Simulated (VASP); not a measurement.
# Cu in VASP: further runs

The runs below take Cu through single point, with PBE+D4.

Program: VASP 6.6.1. These are calculated values, not measurements. Logs are shortened: lines on timing, memory, paths and dates and some standing lists are left out, and cuts for length are marked.

## (1) The cell of the first run

The cell holds a slab with vacuum, 6 atoms: a = 2.453 Å, b = 2.453 Å, c = 24.074 Å, α = 90.00°, β = 90.00°, γ = 120.00°.

## (2) Single point, PBE+D4

The input, INCAR:

```
SYSTEM = Cu
PREC = Accurate
ENCUT = 520
EDIFF = 1E-6
ISMEAR = -1
SIGMA = 0.02
LREAL = .False.
LASPH = .True.
NELM = 60
ALGO = Fast
ISIF = 2
LWAVE = .False.
LCHARG = .False.
GGA = PE
IVDW = 13
NBANDS = 42
```

The input, KPOINTS:

```
regular mesh
0
Gamma
  12 12 2
  0 0 0
```

The input, POSCAR:

```
Cu
1.0
    2.4525488158      0.0000000000      0.0000000000
   -1.2262744079      2.1239695786      0.0000000000
    0.0000000000      0.0000000000     24.0739058624
Cu
6
Direct
    0.3333333333      0.6666666667      0.7103855800
    0.6666666667      0.3333333333      0.5420091400
    0.0000000000      0.0000000000      0.6262355500
    0.3333333333      0.6666666667      0.4579908600
    0.6666666667      0.3333333333      0.2896144200
    0.0000000000      0.0000000000      0.3737644500
```

Potentials or basis: VASP PAW PBE potentials, release 64 (Cu).

Command:

```
cat potpaw_PBE.64/Cu/POTCAR > POTCAR
mpirun -np 1 vasp_std > vasp.out
```

OUTCAR:

```text
SYSTEM = Cu
   PREC = Accurate
   ENCUT = 520
   EDIFF = 1E-6
   ISMEAR = -1
   LREAL = .False.
   LASPH = .True.
   NELM = 60
   ISIF = 2
   GGA = PE
   IVDW = 13

 ion  position               nearest neighbor table
   1  0.333  0.667  0.710-   3 2.47   3 2.47   3 2.47
   2  0.667  0.333  0.542-   4 2.47   4 2.47   4 2.47   3 2.47   3 2.47   3 2.47
   3  0.000  0.000  0.626-   1 2.47   1 2.47   1 2.47   2 2.47   2 2.47   2 2.47
   4  0.333  0.667  0.458-   2 2.47   2 2.47   2 2.47   6 2.47   6 2.47   6 2.47
   5  0.667  0.333  0.290-   6 2.47   6 2.47   6 2.47
   6  0.000  0.000  0.374-   5 2.47   5 2.47   5 2.47   4 2.47   4 2.47   4 2.47

  LATTYP: Found a hexagonal cell.
 ALAT       =     2.4525488158
 C/A-ratio  =     9.8158722498

  Lattice vectors:

 A1 = (   2.4525488158,   0.0000000000,   0.0000000000)
 A2 = (  -1.2262744079,   2.1239695786,   0.0000000000)
 A3 = (   0.0000000000,   0.0000000000,  24.0739058624)

Analysis of symmetry for initial positions (statically):
=====================================================================
 Subroutine PRICEL returns:
 Original cell was already a primitive cell.

 Routine SETGRP: Setting up the symmetry group for a
 hexagonal supercell.

 Subroutine GETGRP returns: Found 12 space group operations
 (whereof 12 operations were pure point group operations)
 out of a pool of 24 trial point group operations.

The static configuration has the point symmetry D_3d.

Analysis of symmetry for dynamics (positions and initial velocities):
=====================================================================
 Subroutine PRICEL returns:
 Original cell was already a primitive cell.

 Routine SETGRP: Setting up the symmetry group for a
 hexagonal supercell.

 Subroutine GETGRP returns: Found 12 space group operations
 (whereof 12 operations were pure point group operations)
 out of a pool of 24 trial point group operations.

The dynamic configuration has the point symmetry D_3d.

 Subroutine INISYM returns: Found 12 space group operations
 (whereof 12 operations are pure point group operations),
 and found     1 'primitive' translations

----------------------------------------------------------------------------------------

                                     Primitive cell

  volume of cell :     125.4043

  direct lattice vectors                    reciprocal lattice vectors
     2.452548816  0.000000000  0.000000000     0.407739081  0.235408268  0.000000000
    -1.226274408  2.123969579  0.000000000     0.000000000  0.470816536  0.000000000
     0.000000000  0.000000000 24.073905862     0.000000000  0.000000000  0.041538752

  length of vectors
     2.452548816  2.452548816 24.073905862     0.470816536  0.470816536  0.041538752

  position of ions in fractional coordinates (direct lattice)
     0.333333333  0.666666667  0.710385580
     0.666666667  0.333333333  0.542009140
     0.000000000  0.000000000  0.626235550
     0.333333333  0.666666667  0.457990860
     0.666666667  0.333333333  0.289614420
     0.000000000  0.000000000  0.373764450

  ion indices of the primitive-cell ions
   primitive index   ion index
                 1           1
                 2           2
                 3           3
                 4           4
                 5           5
                 6           6

----------------------------------------------------------------------------------------

 KPOINTS: regular mesh

Automatic generation of k-mesh.
 Grid dimensions read from file:
 generate k-points for:   12   12    2

 Generating k-lattice:

  Cartesian coordinates                     Fractional coordinates (reciprocal lattice)
     0.033978257  0.019617356  0.000000000     0.083333333  0.000000000  0.000000000
     0.000000000  0.039234711  0.000000000     0.000000000  0.083333333  0.000000000
     0.000000000  0.000000000  0.020769376     0.000000000  0.000000000  0.500000000

  Length of vectors
     0.039234711  0.039234711  0.020769376

  Shift w.r.t. Gamma in fractional coordinates (k-lattice)
     0.000000000  0.000000000  0.000000000

 Subroutine IBZKPT returns following result:
 ===========================================

 Found     38 irreducible k-points:

 Following reciprocal coordinates:
            Coordinates               Weight
  0.000000  0.000000  0.000000      1.000000
  0.083333  0.000000  0.000000      6.000000
  0.166667 -0.000000  0.000000      6.000000
  0.250000  0.000000  0.000000      6.000000
  0.333333 -0.000000  0.000000      6.000000
  0.416667 -0.000000  0.000000      6.000000
[... 16 lines left out ...]
  0.250000  0.000000  0.500000      6.000000
  0.333333 -0.000000  0.500000      6.000000
 [... further k-points ...]
   k-points           NKPTS =     38   k-points in BZ     NKDIM =     38   number of bands    NBANDS=     42
   number of dos      NEDOS =    301   number of ions     NIONS =      6
   total plane-waves  NPLWV =  58320
   dimension x,y,z NGX =    18 NGY =   18 NGZ =  180
   dimension x,y,z NGXF=    36 NGYF=   36 NGZF=  360
   ions per type =               6
   NGX,Y,Z   is equivalent  to a cutoff of  12.20, 12.20, 12.43 a.u.
   NGXF,Y,Z  is equivalent  to a cutoff of  24.40, 24.40, 24.86 a.u.
 SYSTEM =  Cu
   PREC   = accura    normal or accurate (medium, high low for compatibility)
   ISTART =      0    job   : 0-new  1-cont  2-samecut
   ICHARG =      2    charge: 1-file 2-atom 10-const
   ISPIN  =      1    spin polarized calculation?
   LNONCOLLINEAR =      F non collinear calculations
   LSORBIT =      F    spin-orbit coupling
   LASPH  =      T    aspherical Exc in radial PAW
   ENCUT  =  520.0 eV  38.22 Ry    6.18 a.u.   4.56  4.56 44.76*2*pi/ulx,y,z
   NELM   =     60;   NELMIN=  2; NELMDL= -5     # of ELM steps
   EDIFF  = 0.1E-05   stopping-criterion for ELM
   LREAL  =      F    real-space projection
   EDIFFG = 0.1E-04   stopping-criterion for IOM
   NSW    =      0    number of steps for IOM
   IBRION =     -1    ionic relax: 0-MD 1-quasi-New 2-CG
   NFREE  =      0    steps in history (QN), initial steepest desc. (CG)
   ISIF   =      2    stress and relaxation
   ISYM   =      2    0-nonsym 1-usesym 2-fastsym
   POTIM  = 0.5000    time-step for ionic-motion
   TEBEG  =    0.0;   TEEND  =   0.0 temperature during run
   PSTRESS=    0.0 pullay stress
   NELECT =      66.0000    total number of electrons
   NUPDOWN=      -1.0000    fix difference up-down
   EMIN   =  10.00;   EMAX   =-10.00  energy-range for DOS
   EFERMI =   0.00;   METHOD = LEGACY
   ISMEAR =    -1;   SIGMA  =   0.02  broadening in eV -4-tet -1-fermi 0-gaus
   EFERMI_NEDOS =   21; number of points for ismear=-14 and -15
   IALGO  =     68    algorithm
   IMIX   =      4    mixing-type and parameters
     AMIX     =   0.40;   BMIX     =  1.00
     AMIX_MAG =   1.60;   BMIX_MAG =  1.00
  volume/ion in A,a.u.               =      20.90       141.05
  Fermi-wavevector in a.u.,A,eV,Ry     =   1.321758  2.497761 23.769982  1.747044
  Thomas-Fermi vector in A             =   2.451489
   LORBIT       =      0    0 simple, 1 ext, 2 COOP (PROOUT), +10 PAW based schemes
   GGA     = PE    functional components
   LHFCALC =     F    Hartree Fock is set to
   AEXX    =    0.0000 exact exchange contribution
   IVDW    =    13    specifies the selected vdW correction
   LEPSILON=     F    determine dielectric tensor
   LRPA    =     F    only Hartree local field effects (RPA)
 non-spin polarized calculation
 RMM-DIIS sequential band-by-band and
  energy-cutoff  :      520.00
  volume of cell :      125.40
 maximum number of plane-waves:      3426
   NGX =  9   NGY =  9   NGZ = 89

 number of electron      65.9999979 magnetization

 Free energy of the ion-electron system (eV)
  ---------------------------------------------------
  ext. energy  EPLUGINS =         0.00000000
  ---------------------------------------------------
  free energy    TOTEN  =       -20.99803269 eV

  energy without entropy =      -20.99015202  energy(sigma->0) =      -20.99409236

 E-fermi :   2.3052     XC(G=0):  -7.5673

 val. band max:        2.3004494316   @ k =   0.3333   0.1667   0.0000
 cond. band min:       2.3237218038   @ k =   0.2500   0.2500   0.0000
 fundamental gap:      0.0232723722
 Fermi energy:         2.3051770606

 k-point     1 :       0.0000    0.0000    0.0000
  band No.  band energies     occupation
      1      -7.8007      2.00000
      2      -7.1264      2.00000
      3      -6.0590      2.00000
      4      -4.8235      2.00000
      5      -3.8923      2.00000
      6      -3.5893      2.00000
[... 34 lines left out ...]
     41       8.0941      0.00000
     42      10.2240      0.00000

 k-point     2 :       0.0833    0.0000    0.0000
  band No.  band energies     occupation
      1      -7.5571      2.00000
      2      -6.8888      2.00000
      3      -5.8320      2.00000
      4      -4.6116      2.00000
      5      -3.7012      2.00000
      6      -3.4242      2.00000
[... 34 lines left out ...]
     41       8.3080      0.00000
     42      10.4486      0.00000

 k-point     3 :       0.1667   -0.0000    0.0000
  band No.  band energies     occupation
      1      -6.8468      2.00000
      2      -6.2020      2.00000
      3      -5.1892      2.00000
      4      -4.0357      2.00000
      5      -3.1998      2.00000
      6      -2.9926      2.00000
[... 34 lines left out ...]
     41       8.9504      0.00000
     42      11.1308      0.00000

 k-point     4 :       0.2500    0.0000    0.0000
  band No.  band energies     occupation
      1      -5.7490      2.00000
      2      -5.1700      2.00000
      3      -4.2933      2.00000
      4      -3.3648      2.00000
      5      -2.7158      2.00000
      6      -2.5332      2.00000
[... 844 lines left out ...]
     41       9.7102      0.00000
     42      10.1382      0.00000

 k-point    23 :       0.2500    0.0000    0.5000
  band No.  band energies     occupation
      1      -5.7490      2.00000
      2      -5.1700      2.00000
      3      -4.2933      2.00000
      4      -3.3648      2.00000
      5      -2.7158      2.00000
      6      -2.5331      2.00000
[... 34 lines left out ...]
     41      10.8086      0.00000
     42      11.1157      0.00000

 k-point    24 :       0.3333   -0.0000    0.5000
  band No.  band energies     occupation
      1      -4.4856      2.00000
      2      -4.0821      2.00000
      3      -3.5586      2.00000
      4      -3.0742      2.00000
      5      -2.6524      2.00000
      6      -2.4950      2.00000
[... 34 lines left out ...]
     41      10.6851      0.00000
     42      11.1824      0.00000

 [... further k-points ...]

------------------------ aborting loop because EDIFF is reached ----------------------------------------

  DFT-D4 for vdW energy calculation

  Edisp (eV):   -3.17554

  FORCE on cell =-STRESS in cart. coord.  units (eV):
  Direction    XX          YY          ZZ          XY          YZ          ZX
  --------------------------------------------------------------------------------------
  -------------------------------------------------------------------------------------
  Total       5.27461     5.27461     4.27799     0.00000     0.00000     0.00000
  in kB      67.38892    67.38892    54.65599     0.00000     0.00000     0.00000
  external pressure =       63.14 kB  Pullay stress =        0.00 kB

 VOLUME and BASIS-vectors are now :
 -----------------------------------------------------------------------------
  energy-cutoff  :      520.00
  volume of cell :      125.40
      direct lattice vectors                 reciprocal lattice vectors
     2.452548816  0.000000000  0.000000000     0.407739081  0.235408268  0.000000000
    -1.226274408  2.123969579  0.000000000     0.000000000  0.470816536  0.000000000
     0.000000000  0.000000000 24.073905862     0.000000000  0.000000000  0.041538752

 POSITION                                       TOTAL-FORCE (eV/Angst)
 -----------------------------------------------------------------------------------
     -0.00000      1.41598     17.10176        -0.000000      0.000000      0.461686
      1.22627      0.70799     13.04828         0.000000      0.000000      0.010589
      0.00000      0.00000     15.07594        -0.000000      0.000000     -0.054947
     -0.00000      1.41598     11.02563         0.000000     -0.000000     -0.010589
      1.22627      0.70799      6.97215        -0.000000      0.000000     -0.461686
      0.00000      0.00000      8.99797         0.000000     -0.000000      0.054947
 -----------------------------------------------------------------------------------
    total drift:                                0.000000      0.000000      0.000000

  FREE ENERGIE OF THE ION-ELECTRON SYSTEM (eV)
  ---------------------------------------------------
  free  energy   TOTEN  =       -24.1735737724 eV

  energy  without entropy=      -24.1656931035  energy(sigma->0) =      -24.16963344
```

It took 5.2 min on 1 thread of AMD EPYC 7R43 (Zen 3), shared host; peak memory 0.27 GiB.

Results:

* Free energy: -24.1736 eV
* Largest force: 0.462 eV/Å
* Band gap on the k mesh: zero (bands 33 and 34 overlap by 5.49 eV)
* Dispersion energy per atom: -0.529 eV

Forces on the atoms (eV/Å):
```
Cu   0.000  0.000  0.462
Cu   0.000  0.000  0.011
Cu   0.000  0.000 -0.055
Cu   0.000  0.000 -0.011
Cu   0.000  0.000 -0.462
Cu   0.000  0.000  0.055
```

Levels at points of the mesh, in eV from the Fermi level:
```csv
k point,band 30,band 31,band 32,band 33,band 34,band 35,band 36,band 37
"(0.00, 0.00, 0.00)",-2.11,-2.11,-1.91,-1.91,-1.84,-1.84,-1.23,-0.80
"(0.50, 0.00, 0.00)",-1.55,-0.77,0.12,0.82,1.21,1.43,1.44,4.57
"(0.00, 0.00, 0.50)",-2.11,-2.11,-1.91,-1.91,-1.84,-1.84,-1.23,-0.80
"(0.50, 0.00, 0.50)",-1.55,-0.77,0.12,0.82,1.21,1.43,1.44,4.57
```

Caveat: there is no dipole correction, which matters where the two faces differ.

## (3) Single point, PBE+D4

This run uses another cell than the first one.

The input, INCAR:

```
ALGO = Fast ; EDIFF = 1E-7
ENCUT = 520 ; GGA = PE
ISIF = 2 ; ISMEAR = -1
IVDW = 13 ; LASPH = T
LCHARG = F ; LREAL = F
LWAVE = F ; NBANDS = 42
NELM = 100 ; PREC = Accurate
SIGMA = 0.02
```

The input, KPOINTS:

```
k-points
0
Gamma
  12 12 2
```

Edit POSCAR of step 2 so:

```diff
@@ -2,5 +2,5 @@
 1.0
-    2.4525488158      0.0000000000      0.0000000000
-   -1.2262744079      2.1239695786      0.0000000000
-    0.0000000000      0.0000000000     24.0739058624
+    2.4698208554      0.0000000000      0.0000000000
+   -1.2349104277      2.1389276036      0.0000000000
+    0.0000000000      0.0000000000     24.2434459966
 Cu
```

Potentials or basis: VASP PAW PBE potentials, release 64 (Cu).

Command:

```
cat potpaw_PBE.64/Cu/POTCAR > POTCAR
mpirun -np 1 vasp_std > vasp.out
```

Wall time 6.6 min (1 thread of AMD EPYC 7R43 (Zen 3), shared host); peak memory 0.28 GiB.

It converged, with:

| Quantity | Value |
| --- | --- |
| Free energy | -24.2613 eV |
| Largest force | 0.314 eV/Å |
| Band gap on the k mesh | zero (bands 33 and 34 overlap by 5.41 eV) |
| Dispersion energy per atom | -0.519 eV |

Forces on the atoms (eV/Å):
```
Cu   0.000  0.000  0.314
Cu   0.000  0.000  0.010
Cu   0.000  0.000 -0.055
Cu   0.000  0.000 -0.010
Cu   0.000  0.000 -0.314
Cu   0.000  0.000  0.055
```

Levels at points of the mesh, in eV from the Fermi level:
```csv
k point,band 30,band 31,band 32,band 33,band 34,band 35,band 36,band 37
"(0.00, 0.00, 0.00)",-2.07,-2.07,-1.88,-1.88,-1.81,-1.81,-1.18,-0.74
"(0.50, 0.00, 0.00)",-1.53,-0.73,0.14,0.81,1.20,1.43,1.44,4.46
"(0.00, 0.00, 0.50)",-2.07,-2.07,-1.88,-1.88,-1.81,-1.81,-1.18,-0.74
"(0.50, 0.00, 0.50)",-1.53,-0.73,0.14,0.81,1.20,1.43,1.44,4.46
```

Caveat: there is no dipole correction, which matters where the two faces differ.

## (4) Single point, PBE+D4

This run uses another cell than the first one.

The input, INCAR:

```
PREC = Accurate ; ENCUT = 520
EDIFF = 1E-7 ; ISMEAR = -1
SIGMA = 0.02 ; LREAL = False
LASPH = True ; NELM = 60
ALGO = Fast ; ISIF = 2
LWAVE = False ; LCHARG = False
GGA = PE ; IVDW = 13
NBANDS = 42
```

The input, KPOINTS:

```
Automatic mesh
0
Gamma
  12 12 2
```

Edit POSCAR of step 3 so:

```diff
@@ -2,5 +2,5 @@
 1.0
-    2.4698208554      0.0000000000      0.0000000000
-   -1.2349104277      2.1389276036      0.0000000000
-    0.0000000000      0.0000000000     24.2434459966
+    2.4868546410      0.0000000000      0.0000000000
+   -1.2434273205      2.1536792946      0.0000000000
+    0.0000000000      0.0000000000     24.4106474595
 Cu
```

Command:

```
cat potpaw_PBE.64/Cu/POTCAR > POTCAR
mpirun -np 1 vasp_std > vasp.out
```

It took 7.8 min on 1 thread of AMD EPYC 7R43 (Zen 3), shared host; peak memory 0.28 GiB.

The run converged. Its results:

```
Free energy                : -24.3154 eV
Largest force              : 0.176 eV/Å
Band gap on the k mesh     : zero (bands 33 and 34 overlap by 5.34 eV)
Dispersion energy per atom : -0.510 eV
```

Forces on the atoms (eV/Å):
```
Cu   0.000  0.000  0.176
Cu   0.000  0.000  0.013
Cu   0.000  0.000 -0.057
Cu   0.000  0.000 -0.013
Cu   0.000  0.000 -0.176
Cu   0.000  0.000  0.057
```

Levels at points of the mesh, in eV from the Fermi level:
| k point | band 29 | band 30 | band 31 | band 32 | band 33 | band 34 | band 35 | band 36 | band 37 | band 38 |
| --- | --- | --- | --- | --- | --- | --- | --- | --- | --- | --- |
| (0.00, 0.00, 0.00) | -2.26 | -2.04 | -2.04 | -1.85 | -1.85 | -1.79 | -1.79 | -1.14 | -0.69 | 4.22 |
| (0.50, 0.00, 0.00) | -1.51 | -1.51 | -0.68 | 0.16 | 0.81 | 1.19 | 1.42 | 1.45 | 4.35 | 4.99 |
| (0.00, 0.00, 0.50) | -2.26 | -2.04 | -2.04 | -1.85 | -1.85 | -1.79 | -1.79 | -1.14 | -0.69 | 4.10 |
| (0.50, 0.00, 0.50) | -1.51 | -1.51 | -0.68 | 0.16 | 0.81 | 1.19 | 1.42 | 1.45 | 4.35 | 4.99 |

Caveat: there is no dipole correction, which matters where the two faces differ.

## (5) Summary

| cell | further INCAR settings | gap on the mesh (eV) | largest force (eV/Å) |
| --- | --- | --- | --- |
| a = 2.453, b = 2.453, c = 24.074 Å, angles 90.0, 90.0, 120.0°, 6 atoms | ALGO = Fast; EDIFF = 1e-06; NBANDS = 42 | none | 0.46 |
| a = 2.470, b = 2.470, c = 24.243 Å, angles 90.0, 90.0, 120.0°, 6 atoms | ALGO = Fast; EDIFF = 1e-07; NBANDS = 42 | none | 0.31 |
| a = 2.487, b = 2.487, c = 24.411 Å, angles 90.0, 90.0, 120.0°, 6 atoms | ALGO = Fast; EDIFF = 1e-07; NBANDS = 42 | none | 0.18 |

Alike in all rows: task single point; level PBE+D4; potentials or basis VASP PAW PBE potentials, release 64 (Cu); no spin polarisation; k mesh 12 × 12 × 2; cutoff (eV) 520; smearing fermi-dirac 0.02 eV.

Caveats: there is no dipole correction, which matters where the two faces differ.

Total energies depend on the potentials used, so only differences within one code and one set of settings carry meaning.

The gap in the log of VASP goes by the Fermi energy; the results here count the filled bands.